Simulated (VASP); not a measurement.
# Co (P6_3/mmc) in VASP: further runs

Runs on Co. Level: PBEsol. Tasks: single point.

Everything below comes from runs of VASP 6.6.1. Logs are shortened: lines on timing, memory, paths and dates and some standing lists are left out, and cuts for length are marked.

## 1. The cell of the first run

The structure is hexagonal, space group P6_3/mmc (No. 194). Conventional cell: a = 2.536 Å, b = 2.536 Å, c = 4.136 Å, α = 90.00°, β = 90.00°, γ = 120.00°. Co (site symmetry -6m2) has 12 Co at 2.53 to 2.54 Å within 3.3 Å.

## 2. Single point, PBEsol

File INCAR:

```
SYSTEM = Co
ALGO = Normal
EDIFF = 1E-6
ENCUT = 520
GGA = PS
ISIF = 2
ISMEAR = -1
LASPH = .True.
LCHARG = .False.
LREAL = .False.
LWAVE = .False.
NBANDS = 16
NELM = 100
PREC = Accurate
SIGMA = 0.1
```

File KPOINTS:

```
k-points
0
Gamma
  14 14 8
  0 0 0
```

File POSCAR:

```
Co
1.0
    2.5359998200      0.0000000000      0.0000000000
   -1.2679999100      2.1962402600      0.0000000000
    0.0000000000      0.0000000000      4.1360000000
Co
2
Direct
    0.3333333300      0.6666666700      0.2500000000
    0.6666666700      0.3333333300      0.7500000000
```

Potentials or basis: VASP PAW PBE potentials, release 64 (Co).

Launch:

```bash
cat potpaw_PBE.64/Co/POTCAR > POTCAR
mpirun -np 1 vasp_std > vasp.out
```

OUTCAR:

```text
SYSTEM = Co
   EDIFF = 1E-6
   ENCUT = 520
   GGA = PS
   ISIF = 2
   ISMEAR = -1
   LASPH = .True.
   LREAL = .False.
   NELM = 100
   PREC = Accurate

 ion  position               nearest neighbor table
   1  0.333  0.667  0.250-   2 2.53   2 2.53   2 2.53   2 2.53   2 2.53   2 2.53
   2  0.667  0.333  0.750-   1 2.53   1 2.53   1 2.53   1 2.53   1 2.53   1 2.53

  LATTYP: Found a hexagonal cell.
 ALAT       =     2.5359998200
 C/A-ratio  =     1.6309149423

  Lattice vectors:

 A1 = (   2.5359998200,   0.0000000000,   0.0000000000)
 A2 = (  -1.2679999100,   2.1962402600,   0.0000000000)
 A3 = (   0.0000000000,   0.0000000000,   4.1360000000)

Analysis of symmetry for initial positions (statically):
=====================================================================
 Subroutine PRICEL returns:
 Original cell was already a primitive cell.

 Routine SETGRP: Setting up the symmetry group for a
 hexagonal supercell.

 Subroutine GETGRP returns: Found 24 space group operations
 (whereof 12 operations were pure point group operations)
 out of a pool of 24 trial point group operations.

The static configuration has the point symmetry D_3d.
 The point group associated with its full space group is D_6h.

Analysis of symmetry for dynamics (positions and initial velocities):
=====================================================================
 Subroutine PRICEL returns:
 Original cell was already a primitive cell.

 Routine SETGRP: Setting up the symmetry group for a
 hexagonal supercell.

 Subroutine GETGRP returns: Found 24 space group operations
 (whereof 12 operations were pure point group operations)
 out of a pool of 24 trial point group operations.

The dynamic configuration has the point symmetry D_3d.
 The point group associated with its full space group is D_6h.

 Subroutine INISYM returns: Found 24 space group operations
 (whereof 12 operations are pure point group operations),
 and found     1 'primitive' translations

----------------------------------------------------------------------------------------

                                     Primitive cell

  volume of cell :      23.0361

  direct lattice vectors                    reciprocal lattice vectors
     2.535999820  0.000000000  0.000000000     0.394321795  0.227661795  0.000000000
    -1.267999910  2.196240260  0.000000000     0.000000000  0.455323590  0.000000000
     0.000000000  0.000000000  4.136000000     0.000000000  0.000000000  0.241779497

  length of vectors
     2.535999820  2.535999813  4.136000000     0.455323589  0.455323590  0.241779497

  position of ions in fractional coordinates (direct lattice)
     0.333333330  0.666666670  0.250000000
     0.666666670  0.333333330  0.750000000

  ion indices of the primitive-cell ions
   primitive index   ion index
                 1           1
                 2           2

----------------------------------------------------------------------------------------

 KPOINTS: k-points

Automatic generation of k-mesh.
 Grid dimensions read from file:
 generate k-points for:   14   14    8

 Generating k-lattice:

  Cartesian coordinates                     Fractional coordinates (reciprocal lattice)
     0.028165842  0.016261557  0.000000000     0.071428571 -0.000000000  0.000000000
     0.000000000  0.032523114  0.000000000     0.000000000  0.071428571  0.000000000
     0.000000000  0.000000000  0.030222437     0.000000000  0.000000000  0.125000000

  Length of vectors
     0.032523113  0.032523114  0.030222437

  Shift w.r.t. Gamma in fractional coordinates (k-lattice)
     0.000000000  0.000000000  0.000000000

 Subroutine IBZKPT returns following result:
 ===========================================

 Found    120 irreducible k-points:

 Following reciprocal coordinates:
            Coordinates               Weight
  0.000000  0.000000  0.000000      1.000000
  0.071429 -0.000000  0.000000      6.000000
  0.142857 -0.000000  0.000000      6.000000
  0.214286  0.000000  0.000000      6.000000
  0.285714 -0.000000  0.000000      6.000000
  0.357143 -0.000000  0.000000      6.000000
[... 16 lines left out ...]
  0.285714  0.285714  0.000000      6.000000
  0.357143  0.285714  0.000000      6.000000
 [... further k-points ...]
   k-points           NKPTS =    120   k-points in BZ     NKDIM =    120   number of bands    NBANDS=     16
   number of dos      NEDOS =    301   number of ions     NIONS =      2
   total plane-waves  NPLWV =  12800
   dimension x,y,z NGX =    20 NGY =   20 NGZ =   32
   dimension x,y,z NGXF=    40 NGYF=   40 NGZF=   64
   ions per type =               2
   NGX,Y,Z   is equivalent  to a cutoff of  13.11, 13.11, 12.86 a.u.
   NGXF,Y,Z  is equivalent  to a cutoff of  26.22, 26.22, 25.72 a.u.
 SYSTEM =  Co
   PREC   = accura    normal or accurate (medium, high low for compatibility)
   ISTART =      0    job   : 0-new  1-cont  2-samecut
   ICHARG =      2    charge: 1-file 2-atom 10-const
   ISPIN  =      1    spin polarized calculation?
   LNONCOLLINEAR =      F non collinear calculations
   LSORBIT =      F    spin-orbit coupling
   LASPH  =      T    aspherical Exc in radial PAW
   ENCUT  =  520.0 eV  38.22 Ry    6.18 a.u.   4.72  4.72  7.69*2*pi/ulx,y,z
   NELM   =    100;   NELMIN=  2; NELMDL= -5     # of ELM steps
   EDIFF  = 0.1E-05   stopping-criterion for ELM
   LREAL  =      F    real-space projection
   EDIFFG = 0.1E-04   stopping-criterion for IOM
   NSW    =      0    number of steps for IOM
   IBRION =     -1    ionic relax: 0-MD 1-quasi-New 2-CG
   NFREE  =      0    steps in history (QN), initial steepest desc. (CG)
   ISIF   =      2    stress and relaxation
   ISYM   =      2    0-nonsym 1-usesym 2-fastsym
   POTIM  = 0.5000    time-step for ionic-motion
   TEBEG  =    0.0;   TEEND  =   0.0 temperature during run
   PSTRESS=    0.0 pullay stress
   NELECT =      18.0000    total number of electrons
   NUPDOWN=      -1.0000    fix difference up-down
   EMIN   =  10.00;   EMAX   =-10.00  energy-range for DOS
   EFERMI =   0.00;   METHOD = LEGACY
   ISMEAR =    -1;   SIGMA  =   0.10  broadening in eV -4-tet -1-fermi 0-gaus
   EFERMI_NEDOS =   21; number of points for ismear=-14 and -15
   IALGO  =     38    algorithm
   IMIX   =      4    mixing-type and parameters
     AMIX     =   0.40;   BMIX     =  1.00
     AMIX_MAG =   1.60;   BMIX_MAG =  1.00
  volume/ion in A,a.u.               =      11.52        77.73
  Fermi-wavevector in a.u.,A,eV,Ry     =   1.507865  2.849452 30.934980  2.273657
  Thomas-Fermi vector in A             =   2.618395
   LORBIT       =      0    0 simple, 1 ext, 2 COOP (PROOUT), +10 PAW based schemes
   GGA     = PS    functional components
   LHFCALC =     F    Hartree Fock is set to
   AEXX    =    0.0000 exact exchange contribution
   IVDW    =     0    specifies the selected vdW correction
   LEPSILON=     F    determine dielectric tensor
   LRPA    =     F    only Hartree local field effects (RPA)
 non-spin polarized calculation
  energy-cutoff  :      520.00
  volume of cell :       23.04
 maximum number of plane-waves:       640
 NGX is ok and might be reduce to    20
   NGX =  9   NGY =  9   NGZ = 15

 number of electron      18.0000006 magnetization

 Free energy of the ion-electron system (eV)
  ---------------------------------------------------
  ext. energy  EPLUGINS =         0.00000000
  ---------------------------------------------------
  free energy    TOTEN  =       -14.86746223 eV

  energy without entropy =      -14.66243366  energy(sigma->0) =      -14.76494794

 E-fermi :   9.1057     XC(G=0): -13.2447

 val. band max:        9.0982536106   @ k =   0.3571  -0.0000   0.3750
 cond. band min:       9.1066849260   @ k =   0.3571   0.2857   0.2500
 fundamental gap:      0.0084313155
 Fermi energy:         9.1057095542

 k-point     1 :       0.0000    0.0000    0.0000
  band No.  band energies     occupation
      1       0.6414      2.00000
      2       4.8140      2.00000
      3       7.4313      2.00000
      4       7.5102      2.00000
      5       7.5102      2.00000
      6       7.8062      2.00000
[... 8 lines left out ...]
     15      32.9803      0.00000
     16      32.9803      0.00000

 k-point     2 :       0.0714   -0.0000    0.0000
  band No.  band energies     occupation
      1       0.8138      2.00000
      2       4.9250      2.00000
      3       7.2935      2.00000
      4       7.5910      2.00000
      5       7.6219      2.00000
      6       7.7646      2.00000
[... 8 lines left out ...]
     15      31.2068      0.00000
     16      31.3019      0.00000

 k-point     3 :       0.1429   -0.0000    0.0000
  band No.  band energies     occupation
      1       1.3198      2.00000
      2       5.2215      2.00000
      3       7.0712      2.00000
      4       7.3423      2.00000
      5       7.6129      2.00000
      6       7.8234      1.99999
[... 8 lines left out ...]
     15      29.2809      0.00000
     16      30.3916      0.00000

 k-point     4 :       0.2143    0.0000    0.0000
  band No.  band energies     occupation
      1       2.1203      2.00000
      2       5.5701      2.00000
      3       6.7123      2.00000
      4       6.8552      2.00000
      5       7.4802      2.00000
      6       7.8338      1.99999
[... 8 lines left out ...]
     15      27.4579      0.00000
     16      29.5544      0.00000
[... 324 lines left out ...]
 k-point    22 :       0.3571    0.2143    0.0000
  band No.  band energies     occupation
      1       5.6902      2.00000
      2       5.7825      2.00000
      3       5.8780      2.00000
      4       6.5173      2.00000
      5       7.1845      2.00000
      6       7.3905      2.00000
[... 8 lines left out ...]
     15      19.9928      0.00000
     16      22.5812      0.00000

 k-point    23 :       0.2857    0.2857    0.0000
  band No.  band energies     occupation
      1       5.8090      2.00000
      2       5.8237      2.00000
      3       6.1392      2.00000
      4       6.2123      2.00000
      5       7.1324      2.00000
      6       7.3803      2.00000
[... 8 lines left out ...]
     15      20.0920      0.00000
     16      23.6822      0.00000

 k-point    24 :       0.3571    0.2857    0.0000
  band No.  band energies     occupation
      1       5.8226      2.00000
      2       5.9559      2.00000
      3       6.0656      2.00000
      4       6.3320      2.00000
      5       7.1718      2.00000
      6       7.2635      2.00000
[... 8 lines left out ...]
     15      21.0529      0.00000
     16      22.3248      0.00000

 [... further k-points ...]

------------------------ aborting loop because EDIFF is reached ----------------------------------------

  FORCE on cell =-STRESS in cart. coord.  units (eV):
  Direction    XX          YY          ZZ          XY          YZ          ZX
  --------------------------------------------------------------------------------------
  -------------------------------------------------------------------------------------
  Total       -4.0942486     -4.0942486     -4.5410513      0.0000000      0.0000000     -0.0000000
  in kB     -284.7575147   -284.7575126   -315.8329199      0.0000000      0.0000000     -0.0000000
  external PRESSURE =    -295.1159824 kB  Pullay stress =       0.0000000 kB

 VOLUME and BASIS-vectors are now :
 -----------------------------------------------------------------------------
  energy-cutoff  :      520.00
  volume of cell :       23.04
      direct lattice vectors                 reciprocal lattice vectors
     2.535999820  0.000000000  0.000000000     0.394321795  0.227661795  0.000000000
    -1.267999910  2.196240260  0.000000000     0.000000000  0.455323590  0.000000000
     0.000000000  0.000000000  4.136000000     0.000000000  0.000000000  0.241779497

 POSITION                                       TOTAL-FORCE (eV/Angst)
 -----------------------------------------------------------------------------------
     -0.00000      1.46416      1.03400         0.000000     -0.000000      0.000000
      1.26800      0.73208      3.10200        -0.000000      0.000000      0.000000
 -----------------------------------------------------------------------------------
    total drift:                               -0.000000      0.000000     -0.000000

  FREE ENERGIE OF THE ION-ELECTRON SYSTEM (eV)
  ---------------------------------------------------
  free  energy   TOTEN  =       -14.8674622294 eV

  energy  without entropy=      -14.6624336557  energy(sigma->0) =      -14.76494794
```

Wall time 14 s (1 thread of Intel Xeon 6975P-C (Granite Rapids), shared host); peak memory 0.16 GiB.

What came out:

```
Free energy            : -14.8675 eV
Pressure               : -29.5 GPa
Band gap on the k mesh : zero (band 9 reaches 9.44 eV, above the bottom of band 10 at 8.10 eV)
```

Levels at points of the mesh, in eV from the Fermi level:
```csv
k point,band 7,band 8,band 9,band 10,band 11,band 12
"(0.00, 0.00, 0.00)",-1.30,-0.92,-0.92,-0.06,0.11,0.11
"(0.50, 0.00, 0.00)",-1.29,0.25,0.31,0.39,1.79,3.59
"(0.00, 0.00, 0.50)",-1.65,-1.65,-0.19,-0.19,-0.19,-0.19
"(0.50, 0.00, 0.50)",-0.27,-0.27,0.33,0.33,1.81,1.81
```

Caveat: the PAW data sets were made with another functional, which shifts forces and pressure a little; the run has no spin polarisation.

(Continued in part 2 of 3.)
